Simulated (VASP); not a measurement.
# MgI2 in VASP: single point with PBEsol+D4

Aim: the single point of MgI2 with PBEsol+D4.

All numbers are computed with VASP 6.6.1; they aren't measurements. Logs are shortened: lines on timing, memory, paths and dates and some standing lists are left out, and cuts for length are marked.

## (1) The cell of the first run

The cell holds a sheet with vacuum, 3 atoms: a = 4.095 Å, b = 4.095 Å, c = 30.600 Å, α = 90.00°, β = 90.00°, γ = 120.00°.

## (2) Single point, PBEsol+D4

File INCAR:

```
SYSTEM = MgI2
ALGO = Normal
DIPOL = 0.5 0.5 0.284
EDIFF = 1E-6
ENCUT = 520
GGA = PS
GGA_COMPAT = .False.
IDIPOL = 3
ISIF = 2
ISMEAR = 0
IVDW = 13
LASPH = .True.
LCHARG = .False.
LDIPOL = .True.
LREAL = .False.
LWAVE = .False.
NBANDS = 15
NELM = 120
NELMDL = -8
PREC = Accurate
SIGMA = 0.03
```

File KPOINTS:

```
k-points
0
Gamma
  12 12 1
  0 0 0
```

File POSCAR:

```
MgI2
1.0
    4.0953708785      0.0000000000      0.0000000000
   -2.0476854393      3.5466952187      0.0000000000
    0.0000000000      0.0000000000     30.5999999982
I Mg
2 1
Direct
    0.3333333333      0.6666666667      0.2296122074
    0.6666666667      0.3333333333      0.3390152436
    0.0000000000      0.0000000000      0.2843137255
```

Potentials or basis: VASP PAW PBE potentials, release 64 (I, Mg).

Command:

```
$ cat potpaw_PBE.64/I/POTCAR potpaw_PBE.64/Mg/POTCAR > POTCAR
$ mpirun -np 1 vasp_std > vasp.out
```

OUTCAR:

```text
SYSTEM = MgI2
   EDIFF = 1E-6
   ENCUT = 520
   GGA = PS
   ISIF = 2
   ISMEAR = 0
   IVDW = 13
   LASPH = .True.
   LREAL = .False.
   NELM = 120
   NELMDL = -8
   PREC = Accurate

 ion  position               nearest neighbor table
   1  0.333  0.667  0.230-   3 2.90   3 2.90   3 2.90
   2  0.667  0.333  0.339-   3 2.90   3 2.90   3 2.90
   3  0.000  0.000  0.284-   1 2.90   2 2.90   1 2.90   2 2.90   1 2.90   2 2.90

  LATTYP: Found a hexagonal cell.
 ALAT       =     4.0953708785
 C/A-ratio  =     7.4718507569

  Lattice vectors:

 A1 = (   4.0953708785,   0.0000000000,   0.0000000000)
 A2 = (  -2.0476854393,   3.5466952187,   0.0000000000)
 A3 = (   0.0000000000,   0.0000000000,  30.5999999982)

Analysis of symmetry for initial positions (statically):
=====================================================================
 Subroutine PRICEL returns:
 Original cell was already a primitive cell.

 Routine SETGRP: Setting up the symmetry group for a
 hexagonal supercell.

 Subroutine GETGRP returns: Found 12 space group operations
 (whereof  6 operations were pure point group operations)
 out of a pool of 24 trial point group operations.

The static configuration has the point symmetry C_3v.
 The point group associated with its full space group is D_3d.

Analysis of symmetry for dynamics (positions and initial velocities):
=====================================================================
 Subroutine PRICEL returns:
 Original cell was already a primitive cell.

 Routine SETGRP: Setting up the symmetry group for a
 hexagonal supercell.

 Subroutine GETGRP returns: Found 12 space group operations
 (whereof  6 operations were pure point group operations)
 out of a pool of 24 trial point group operations.

The dynamic configuration has the point symmetry C_3v.
 The point group associated with its full space group is D_3d.

 Subroutine INISYM returns: Found 12 space group operations
 (whereof  6 operations are pure point group operations),
 and found     1 'primitive' translations

----------------------------------------------------------------------------------------

                                     Primitive cell

  volume of cell :     444.4660

  direct lattice vectors                    reciprocal lattice vectors
     4.095370878  0.000000000  0.000000000     0.244178129  0.140976309  0.000000000
    -2.047685439  3.546695219  0.000000000     0.000000000  0.281952617  0.000000000
     0.000000000  0.000000000 30.599999998     0.000000000  0.000000000  0.032679739

  length of vectors
     4.095370878  4.095370879 30.599999998     0.281952617  0.281952617  0.032679739

  position of ions in fractional coordinates (direct lattice)
     0.333333333  0.666666667  0.229612207
     0.666666667  0.333333333  0.339015244
     0.000000000  0.000000000  0.284313725

  ion indices of the primitive-cell ions
   primitive index   ion index
                 1           1
                 2           2
                 3           3

----------------------------------------------------------------------------------------

 KPOINTS: k-points

Automatic generation of k-mesh.
 Grid dimensions read from file:
 generate k-points for:   12   12    1

 Generating k-lattice:

  Cartesian coordinates                     Fractional coordinates (reciprocal lattice)
     0.020348177  0.011748026  0.000000000     0.083333333  0.000000000  0.000000000
     0.000000000  0.023496051  0.000000000     0.000000000  0.083333333  0.000000000
     0.000000000  0.000000000  0.032679739     0.000000000  0.000000000  1.000000000

  Length of vectors
     0.023496051  0.023496051  0.032679739

  Shift w.r.t. Gamma in fractional coordinates (k-lattice)
     0.000000000  0.000000000  0.000000000

 Subroutine IBZKPT returns following result:
 ===========================================

 Found     19 irreducible k-points:

 Following reciprocal coordinates:
            Coordinates               Weight
  0.000000  0.000000  0.000000      1.000000
  0.083333 -0.000000  0.000000      6.000000
  0.166667  0.000000  0.000000      6.000000
  0.250000 -0.000000  0.000000      6.000000
  0.333333 -0.000000  0.000000      6.000000
  0.416667  0.000000  0.000000      6.000000
[... 11 lines left out ...]
  0.333333  0.250000  0.000000     12.000000
  0.333333  0.333333  0.000000      2.000000
   k-points           NKPTS =     19   k-points in BZ     NKDIM =     19   number of bands    NBANDS=     15
   number of dos      NEDOS =    301   number of ions     NIONS =      3
   total plane-waves  NPLWV = 216000
   dimension x,y,z NGX =    30 NGY =   30 NGZ =  240
   dimension x,y,z NGXF=    60 NGYF=   60 NGZF=  480
   ions per type =               2   1
   NGX,Y,Z   is equivalent  to a cutoff of  12.18, 12.18, 13.04 a.u.
   NGXF,Y,Z  is equivalent  to a cutoff of  24.36, 24.36, 26.08 a.u.
 SYSTEM =  MgI2
   PREC   = accura    normal or accurate (medium, high low for compatibility)
   ISTART =      0    job   : 0-new  1-cont  2-samecut
   ICHARG =      2    charge: 1-file 2-atom 10-const
   ISPIN  =      1    spin polarized calculation?
   LNONCOLLINEAR =      F non collinear calculations
   LSORBIT =      F    spin-orbit coupling
   LASPH  =      T    aspherical Exc in radial PAW
   ENCUT  =  520.0 eV  38.22 Ry    6.18 a.u.   7.61  7.61 56.90*2*pi/ulx,y,z
   NELM   =    120;   NELMIN=  2; NELMDL= -8     # of ELM steps
   EDIFF  = 0.1E-05   stopping-criterion for ELM
   LREAL  =      F    real-space projection
   EDIFFG = 0.1E-04   stopping-criterion for IOM
   NSW    =      0    number of steps for IOM
   IBRION =     -1    ionic relax: 0-MD 1-quasi-New 2-CG
   NFREE  =      0    steps in history (QN), initial steepest desc. (CG)
   ISIF   =      2    stress and relaxation
   ISYM   =      2    0-nonsym 1-usesym 2-fastsym
   POTIM  = 0.5000    time-step for ionic-motion
   TEBEG  =    0.0;   TEEND  =   0.0 temperature during run
   PSTRESS=    0.0 pullay stress
   NELECT =      16.0000    total number of electrons
   NUPDOWN=      -1.0000    fix difference up-down
   EMIN   =  10.00;   EMAX   =-10.00  energy-range for DOS
   EFERMI =   0.00;   METHOD = LEGACY
   ISMEAR =     0;   SIGMA  =   0.03  broadening in eV -4-tet -1-fermi 0-gaus
   EFERMI_NEDOS =   21; number of points for ismear=-14 and -15
   IALGO  =     38    algorithm
   IMIX   =      4    mixing-type and parameters
     AMIX     =   0.40;   BMIX     =  1.00
     AMIX_MAG =   1.60;   BMIX_MAG =  1.00
  volume/ion in A,a.u.               =     148.16       999.80
  Fermi-wavevector in a.u.,A,eV,Ry     =   0.540549  1.021490  3.975535  0.292194
  Thomas-Fermi vector in A             =   1.567731
   LORBIT       =      0    0 simple, 1 ext, 2 COOP (PROOUT), +10 PAW based schemes
   GGA     = PS    functional components
   LHFCALC =     F    Hartree Fock is set to
   AEXX    =    0.0000 exact exchange contribution
   IVDW    =    13    specifies the selected vdW correction
   LEPSILON=     F    determine dielectric tensor
   LRPA    =     F    only Hartree local field effects (RPA)
 non-spin polarized calculation
 Gauss-broadening in eV      SIGMA  =   0.03
  energy-cutoff  :      520.00
  volume of cell :      444.47
 maximum number of plane-waves:     12039
   NGX = 15   NGY = 15   NGZ =113

 dipolmoment           0.000000      0.000000     -0.000001 electrons x Angstroem

 number of electron      15.9999999 magnetization

 dipolmoment           0.000000      0.000000      0.000003 electrons x Angstroem

 Free energy of the ion-electron system (eV)
  ---------------------------------------------------
  ext. energy  EPLUGINS =         0.00000000
  ---------------------------------------------------
  free energy    TOTEN  =        -8.39867556 eV

  energy without entropy =       -8.39867556  energy(sigma->0) =       -8.39867556

 E-fermi :  -4.1810     XC(G=0):  -2.1952

 val. band max:       -4.3571055876   @ k =   0.0000   0.0000   0.0000
 cond. band min:      -0.7669811597   @ k =   0.5000  -0.0000   0.0000
 fundamental gap:      3.5901244278
 Fermi energy:        -4.1809663257

 k-point     1 :       0.0000    0.0000    0.0000
  band No.  band energies     occupation
      1     -16.4301      2.00000
      2     -15.8794      2.00000
      3      -7.5676      2.00000
      4      -5.1668      2.00000
      5      -4.6442      2.00000
      6      -4.6442      2.00000
      7      -4.3571      2.00000
      8      -4.3571      2.00000
      9      -0.2574      0.00000
     10       0.4790      0.00000
     11       1.6346      0.00000
     12       1.6733      0.00000
     13       2.0381      0.00000
     14       2.3299      0.00000
     15       2.3751      0.00000

 k-point     2 :       0.0833   -0.0000    0.0000
  band No.  band energies     occupation
      1     -16.3919      2.00000
      2     -15.8545      2.00000
      3      -7.5311      2.00000
      4      -5.2289      2.00000
      5      -4.8908      2.00000
      6      -4.7398      2.00000
      7      -4.6228      2.00000
      8      -4.3765      2.00000
      9       0.0157      0.00000
     10       0.7957      0.00000
     11       1.6441      0.00000
     12       1.6758      0.00000
     13       2.0658      0.00000
     14       2.3186      0.00000
     15       2.3946      0.00000
[... 275 lines left out ...]
      3      -7.7384      2.00000
      4      -7.1098      2.00000
      5      -6.7450      2.00000
      6      -6.2202      2.00000
      7      -5.3790      2.00000
      8      -5.1126      2.00000
      9       0.0483      0.00000
     10       1.7873      0.00000
     11       2.1323      0.00000
     12       2.8690      0.00000
     13       3.3337      0.00000
     14       4.0290      0.00000
     15       4.0864      0.00000

 k-point    19 :       0.3333    0.3333    0.0000
  band No.  band energies     occupation
      1     -15.5495      2.00000
      2     -15.5495      2.00000
      3      -7.6535      2.00000
      4      -6.9784      2.00000
      5      -6.9784      2.00000
      6      -6.4710      2.00000
      7      -5.2436      2.00000
      8      -5.2436      2.00000
      9       0.0555      0.00000
     10       1.9612      0.00000
     11       1.9612      0.00000
     12       3.6671      0.00000
     13       3.6880      0.00000
     14       4.0439      0.00000
     15       4.0439      0.00000

------------------------ aborting loop because EDIFF is reached ----------------------------------------

 vacuum level on the upper side and lower side of the slab       (xc-potential included)        -0.006        -0.006

  DFT-D4 for vdW energy calculation

  Edisp (eV):   -0.35217

  FORCE on cell =-STRESS in cart. coord.  units (eV):
  Direction    XX          YY          ZZ          XY          YZ          ZX
  --------------------------------------------------------------------------------------
  -------------------------------------------------------------------------------------
  Total      -0.01323    -0.01323    -0.01363     0.00000     0.00000     0.00000
  in kB      -0.04770    -0.04770    -0.04915     0.00000     0.00000     0.00000
  external pressure =       -0.05 kB  Pullay stress =        0.00 kB

 VOLUME and BASIS-vectors are now :
 -----------------------------------------------------------------------------
  energy-cutoff  :      520.00
  volume of cell :      444.47
      direct lattice vectors                 reciprocal lattice vectors
     4.095370878  0.000000000  0.000000000     0.244178129  0.140976309  0.000000000
    -2.047685439  3.546695219  0.000000000     0.000000000  0.281952617  0.000000000
     0.000000000  0.000000000 30.599999998     0.000000000  0.000000000  0.032679739

 POSITION                                       TOTAL-FORCE (eV/Angst)
 -----------------------------------------------------------------------------------
     -0.00000      2.36446      7.02613         0.000000      0.000000      0.004440
      2.04769      1.18223     10.37387        -0.000000     -0.000000     -0.004440
      0.00000      0.00000      8.70000        -0.000000      0.000000      0.000000
 -----------------------------------------------------------------------------------
    total drift:                               -0.000000      0.000000      0.000020

  FREE ENERGIE OF THE ION-ELECTRON SYSTEM (eV)
  ---------------------------------------------------
  free  energy   TOTEN  =        -8.7508490445 eV

  energy  without entropy=       -8.7508490445  energy(sigma->0) =       -8.75084904

 vacuum level on the upper side and lower side of the slab         1.956         1.957
```

Run time: 3.7 min. Hardware: 1 thread of Intel Xeon 8481C, shared host; peak memory 0.56 GiB.

What came out:

* Free energy: -8.7508 eV
* Largest force: 0.004 eV/Å
* Band gap on the k mesh: 3.59 eV (least direct gap 4.10 eV)
* Dispersion energy per atom: -0.117 eV

Forces on the atoms (eV/Å):
```
I    0.000  0.000  0.004
I    0.000  0.000 -0.004
Mg   0.000  0.000  0.000
```

Caveat: the PAW data sets were made with another functional, which shifts forces and pressure a little; spin-orbit coupling is left out, which moves the levels of the heavy elements.
